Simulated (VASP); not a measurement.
# Be4ZnSe (F-43m) in VASP: further runs

Be4ZnSe is run at these levels: PBE; tasks: single point.

All numbers are computed with VASP 6.6.1; they aren't measurements. Logs are shortened: lines on timing, memory, paths and dates and some standing lists are left out, and cuts for length are marked.

**1. The cell of the first run**

It takes space group F-43m (No. 216, cubic). Conventional cell: a = 6.506 Å, b = 6.506 Å, c = 6.506 Å, α = 90.00°, β = 90.00°, γ = 90.00°. Within 3.0 Å of Be (site symmetry 3m) lie 6 Be at 2.27 to 2.33 Å and 3 Zn at 2.69 Å and 3 Se at 2.70 Å. Zn (site symmetry -43m) has 12 Be at 2.69 Å and 4 Se at 2.82 Å within 3.6 Å. Se (site symmetry -43m) has 12 Be at 2.70 Å and 4 Zn at 2.82 Å within 3.6 Å.

**2. Single point, PBE**

File INCAR:

```
SYSTEM = Be4ZnSe
PREC = Accurate
ENCUT = 600
EDIFF = 1E-6
ISMEAR = 0
SIGMA = 0.2
LREAL = .False.
LASPH = .True.
NELM = 120
ALGO = Normal
ISIF = 2
LWAVE = .False.
LCHARG = .False.
GGA = PE
NBANDS = 22
GGA_COMPAT = .False.
```

File KPOINTS:

```
Automatic mesh
0
Gamma
  4 4 4
  0 0 0
```

File POSCAR:

```
Be4ZnSe
1.0
    0.0000000000      3.2528374418      3.2528374418
    3.2528374418      0.0000000000      3.2528374418
    3.2528374418      3.2528374418      0.0000000000
Be Zn Se
4 1 1
Direct
    0.8806482476      0.3731172508      0.3731172508
    0.3731172508      0.3731172508      0.3731172508
    0.3731172508      0.8806482476      0.3731172508
    0.3731172508      0.3731172508      0.8806482476
    0.0000000000      0.0000000000      0.0000000000
    0.7500000000      0.7500000000      0.7500000000
```

Potentials or basis: VASP PAW PBE potentials, release 64 (Be, Zn, Se).

Started as:

```bash
cat potpaw_PBE.64/Be/POTCAR potpaw_PBE.64/Zn/POTCAR potpaw_PBE.64/Se/POTCAR > POTCAR
mpirun -np 1 vasp_std > vasp.out
```

OUTCAR:

```text
SYSTEM = Be4ZnSe
   PREC = Accurate
   ENCUT = 600
   EDIFF = 1E-6
   ISMEAR = 0
   LREAL = .False.
   LASPH = .True.
   NELM = 120
   ISIF = 2
   GGA = PE

 ion  position               nearest neighbor table
   1  0.881  0.373  0.373-   2 2.27   3 2.27   4 2.27   3 2.33   4 2.33   2 2.33   5 2.69   5 2.69
                             5 2.69
   2  0.373  0.373  0.373-   1 2.27   3 2.27   4 2.27   1 2.33   3 2.33   4 2.33   5 2.69   5 2.69
                             5 2.69
   3  0.373  0.881  0.373-   1 2.27   2 2.27   4 2.27   1 2.33   4 2.33   2 2.33   5 2.69   5 2.69
                             5 2.69
   4  0.373  0.373  0.881-   1 2.27   2 2.27   3 2.27   3 2.33   1 2.33   2 2.33   5 2.69   5 2.69
                             5 2.69
   5  0.000  0.000  0.000-   1 2.69   3 2.69   4 2.69   1 2.69   2 2.69   3 2.69   1 2.69   2 2.69
                             4 2.69   2 2.69   3 2.69   4 2.69   6 2.82   6 2.82   6 2.82   6 2.82
   6  0.750  0.750  0.750-   5 2.82   5 2.82   5 2.82   5 2.82

  LATTYP: Found a face centered cubic cell.
 ALAT       =     6.5056748836

  Lattice vectors:

 A1 = (   0.0000000000,   3.2528374418,   3.2528374418)
 A2 = (   3.2528374418,   0.0000000000,   3.2528374418)
 A3 = (   3.2528374418,   3.2528374418,   0.0000000000)

Analysis of symmetry for initial positions (statically):
=====================================================================
 Subroutine PRICEL returns:
 Original cell was already a primitive cell.

 Routine SETGRP: Setting up the symmetry group for a
 face centered cubic supercell.

 Subroutine GETGRP returns: Found 24 space group operations
 (whereof 24 operations were pure point group operations)
 out of a pool of 48 trial point group operations.

The static configuration has the point symmetry T_d .

Analysis of symmetry for dynamics (positions and initial velocities):
=====================================================================
 Subroutine PRICEL returns:
 Original cell was already a primitive cell.

 Routine SETGRP: Setting up the symmetry group for a
 face centered cubic supercell.

 Subroutine GETGRP returns: Found 24 space group operations
 (whereof 24 operations were pure point group operations)
 out of a pool of 48 trial point group operations.

The dynamic configuration has the point symmetry T_d .

 Subroutine INISYM returns: Found 24 space group operations
 (whereof 24 operations are pure point group operations),
 and found     1 'primitive' translations

----------------------------------------------------------------------------------------

                                     Primitive cell

  volume of cell :      68.8362

  direct lattice vectors                    reciprocal lattice vectors
     0.000000000  3.252837442  3.252837442    -0.153711954  0.153711954  0.153711954
     3.252837442  0.000000000  3.252837442     0.153711954 -0.153711954  0.153711954
     3.252837442  3.252837442  0.000000000     0.153711954  0.153711954 -0.153711954

  length of vectors
     4.600206826  4.600206826  4.600206826     0.266236914  0.266236914  0.266236914

  position of ions in fractional coordinates (direct lattice)
     0.880648248  0.373117251  0.373117251
     0.373117251  0.373117251  0.373117251
     0.373117251  0.880648248  0.373117251
     0.373117251  0.373117251  0.880648248
     0.000000000  0.000000000  0.000000000
     0.750000000  0.750000000  0.750000000

  ion indices of the primitive-cell ions
   primitive index   ion index
                 1           1
                 2           2
                 3           3
                 4           4
                 5           5
                 6           6

----------------------------------------------------------------------------------------

 KPOINTS: Automatic mesh

Automatic generation of k-mesh.
 Grid dimensions read from file:
 generate k-points for:    4    4    4

 Generating k-lattice:

  Cartesian coordinates                     Fractional coordinates (reciprocal lattice)
    -0.038427989  0.038427989  0.038427989     0.250000000  0.000000000  0.000000000
     0.038427989 -0.038427989  0.038427989     0.000000000  0.250000000  0.000000000
     0.038427989  0.038427989 -0.038427989     0.000000000  0.000000000  0.250000000

  Length of vectors
     0.066559229  0.066559229  0.066559229

  Shift w.r.t. Gamma in fractional coordinates (k-lattice)
     0.000000000  0.000000000  0.000000000

 Subroutine IBZKPT returns following result:
 ===========================================

 Found      8 irreducible k-points:

 Following reciprocal coordinates:
            Coordinates               Weight
  0.000000  0.000000  0.000000      1.000000
  0.250000  0.000000  0.000000      8.000000
  0.500000  0.000000  0.000000      4.000000
  0.250000  0.250000  0.000000      6.000000
  0.500000  0.250000  0.000000     24.000000
 -0.250000  0.250000  0.000000     12.000000
  0.500000  0.500000  0.000000      3.000000
 -0.250000  0.500000  0.250000      6.000000
   k-points           NKPTS =      8   k-points in BZ     NKDIM =      8   number of bands    NBANDS=     22
   number of dos      NEDOS =    301   number of ions     NIONS =      6
   total plane-waves  NPLWV =  64000
   dimension x,y,z NGX =    40 NGY =   40 NGZ =   40
   dimension x,y,z NGXF=    80 NGYF=   80 NGZF=   80
   ions per type =               4   1   1
   NGX,Y,Z   is equivalent  to a cutoff of  14.46, 14.46, 14.46 a.u.
   NGXF,Y,Z  is equivalent  to a cutoff of  28.91, 28.91, 28.91 a.u.
 SYSTEM =  Be4ZnSe
   PREC   = accura    normal or accurate (medium, high low for compatibility)
   ISTART =      0    job   : 0-new  1-cont  2-samecut
   ICHARG =      2    charge: 1-file 2-atom 10-const
   ISPIN  =      1    spin polarized calculation?
   LNONCOLLINEAR =      F non collinear calculations
   LSORBIT =      F    spin-orbit coupling
   LASPH  =      T    aspherical Exc in radial PAW
   ENCUT  =  600.0 eV  44.10 Ry    6.64 a.u.   9.19  9.19  9.19*2*pi/ulx,y,z
   NELM   =    120;   NELMIN=  2; NELMDL= -5     # of ELM steps
   EDIFF  = 0.1E-05   stopping-criterion for ELM
   LREAL  =      F    real-space projection
   EDIFFG = 0.1E-04   stopping-criterion for IOM
   NSW    =      0    number of steps for IOM
   IBRION =     -1    ionic relax: 0-MD 1-quasi-New 2-CG
   NFREE  =      0    steps in history (QN), initial steepest desc. (CG)
   ISIF   =      2    stress and relaxation
   ISYM   =      2    0-nonsym 1-usesym 2-fastsym
   POTIM  = 0.5000    time-step for ionic-motion
   TEBEG  =    0.0;   TEEND  =   0.0 temperature during run
   PSTRESS=    0.0 pullay stress
   NELECT =      26.0000    total number of electrons
   NUPDOWN=      -1.0000    fix difference up-down
   EMIN   =  10.00;   EMAX   =-10.00  energy-range for DOS
   EFERMI =   0.00;   METHOD = LEGACY
   ISMEAR =     0;   SIGMA  =   0.20  broadening in eV -4-tet -1-fermi 0-gaus
   EFERMI_NEDOS =   21; number of points for ismear=-14 and -15
   IALGO  =     38    algorithm
   IMIX   =      4    mixing-type and parameters
     AMIX     =   0.40;   BMIX     =  1.00
     AMIX_MAG =   1.60;   BMIX_MAG =  1.00
  volume/ion in A,a.u.               =      11.47        77.42
  Fermi-wavevector in a.u.,A,eV,Ry     =   1.183387  2.236278 19.053675  1.400406
  Thomas-Fermi vector in A             =   2.319623
   LORBIT       =      0    0 simple, 1 ext, 2 COOP (PROOUT), +10 PAW based schemes
   GGA     = PE    functional components
   LHFCALC =     F    Hartree Fock is set to
   AEXX    =    0.0000 exact exchange contribution
   IVDW    =     0    specifies the selected vdW correction
   LEPSILON=     F    determine dielectric tensor
   LRPA    =     F    only Hartree local field effects (RPA)
 non-spin polarized calculation
 Gauss-broadening in eV      SIGMA  =   0.20
  energy-cutoff  :      600.00
  volume of cell :       68.84
 maximum number of plane-waves:      2332
 NGX is ok and might be reduce to    40
   NGX = 19   NGY = 19   NGZ = 19

 number of electron      26.0000009 magnetization

 Free energy of the ion-electron system (eV)
  ---------------------------------------------------
  ext. energy  EPLUGINS =         0.00000000
  ---------------------------------------------------
  free energy    TOTEN  =       -17.36611520 eV

  energy without entropy =      -17.34332367  energy(sigma->0) =      -17.35471944

 E-fermi :   6.4760     XC(G=0): -10.7868

 val. band max:        5.9599844583   @ k =   0.5000   0.2500   0.0000
 cond. band min:       6.5864930537   @ k =   0.5000   0.0000   0.0000
 fundamental gap:      0.6265085954
 Fermi energy:         6.4760330091

 k-point     1 :       0.0000    0.0000    0.0000
  band No.  band energies     occupation
      1      -9.2659      2.00000
      2      -1.6693      2.00000
      3      -1.6693      2.00000
      4      -1.6693      2.00000
      5      -1.4247      2.00000
      6      -1.4247      2.00000
[... 14 lines left out ...]
     21      15.8140      0.00000
     22      15.8140      0.00000

 k-point     2 :       0.2500    0.0000    0.0000
  band No.  band energies     occupation
      1      -9.0320      2.00000
      2      -2.3239      2.00000
      3      -1.6333      2.00000
      4      -1.6333      2.00000
      5      -1.4126      2.00000
      6      -1.4126      2.00000
[... 14 lines left out ...]
     21      13.4217      0.00000
     22      14.1159      0.00000

 k-point     3 :       0.5000    0.0000    0.0000
  band No.  band energies     occupation
      1      -8.7565      2.00000
      2      -3.0721      2.00000
      3      -1.6162      2.00000
      4      -1.6162      2.00000
      5      -1.3696      2.00000
      6      -1.3696      2.00000
[... 14 lines left out ...]
     21      13.5009      0.00000
     22      13.5009      0.00000
[... 76 lines left out ...]
 k-point     7 :       0.5000    0.5000    0.0000
  band No.  band energies     occupation
      1      -8.5861      2.00000
      2      -2.8217      2.00000
      3      -1.6324      2.00000
      4      -1.3935      2.00000
      5      -1.3935      2.00000
      6      -1.3639      2.00000
[... 14 lines left out ...]
     21      11.9271      0.00000
     22      13.4869      0.00000

 k-point     8 :      -0.2500    0.5000    0.2500
  band No.  band energies     occupation
      1      -8.5803      2.00000
      2      -2.2293      2.00000
      3      -2.0655      2.00000
      4      -1.6737      2.00000
      5      -1.3662      2.00000
      6      -1.3018      2.00000
[... 14 lines left out ...]
     21      12.8607      0.00000
     22      13.6824      0.00000

------------------------ aborting loop because EDIFF is reached ----------------------------------------

  FORCE on cell =-STRESS in cart. coord.  units (eV):
  Direction    XX          YY          ZZ          XY          YZ          ZX
  --------------------------------------------------------------------------------------
  -------------------------------------------------------------------------------------
  Total        0.0791148      0.0791148      0.0791148      0.0000000     -0.0000000     -0.0000000
  in kB        1.8414127      1.8414127      1.8414127      0.0000000     -0.0000000     -0.0000000
  external PRESSURE =       1.8414127 kB  Pullay stress =       0.0000000 kB

 VOLUME and BASIS-vectors are now :
 -----------------------------------------------------------------------------
  energy-cutoff  :      600.00
  volume of cell :       68.84
      direct lattice vectors                 reciprocal lattice vectors
     0.000000000  3.252837442  3.252837442    -0.153711954  0.153711954  0.153711954
     3.252837442  0.000000000  3.252837442     0.153711954 -0.153711954  0.153711954
     3.252837442  3.252837442  0.000000000     0.153711954  0.153711954 -0.153711954

 POSITION                                       TOTAL-FORCE (eV/Angst)
 -----------------------------------------------------------------------------------
      2.42738      4.07830      4.07830        -0.045551      0.045551      0.045551
      2.42738      2.42738      2.42738        -0.045551     -0.045551     -0.045551
      4.07830      2.42738      4.07830         0.045551     -0.045551      0.045551
      4.07830      4.07830      2.42738         0.045551      0.045551     -0.045551
      0.00000      0.00000      0.00000        -0.000000     -0.000000      0.000000
      4.87926      4.87926      4.87926        -0.000000     -0.000000      0.000000
 -----------------------------------------------------------------------------------
    total drift:                                0.000000      0.000000     -0.000000

  FREE ENERGIE OF THE ION-ELECTRON SYSTEM (eV)
  ---------------------------------------------------
  free  energy   TOTEN  =       -17.3661152017 eV

  energy  without entropy=      -17.3433236710  energy(sigma->0) =      -17.35471944
```

It took 10 s on 1 thread of Intel Xeon 6975P-C (Granite Rapids), shared host; peak memory 0.24 GiB.

What came out:

```
Free energy            : -17.3661 eV
Pressure               : 0.2 GPa
Largest force          : 0.079 eV/Å
Band gap on the k mesh : zero (band 13 reaches 7.48 eV, above the bottom of band 14 at 4.56 eV)
```

Forces on the atoms (eV/Å):
```
Be  -0.046  0.046  0.046
Be  -0.046 -0.046 -0.046
Be   0.046 -0.046  0.046
Be   0.046  0.046 -0.046
Zn   0.000  0.000  0.000
Se   0.000  0.000  0.000
```

Caveat: the k points lie up to 0.42 Å⁻¹ apart.

(Continued in part 2 of 2.)
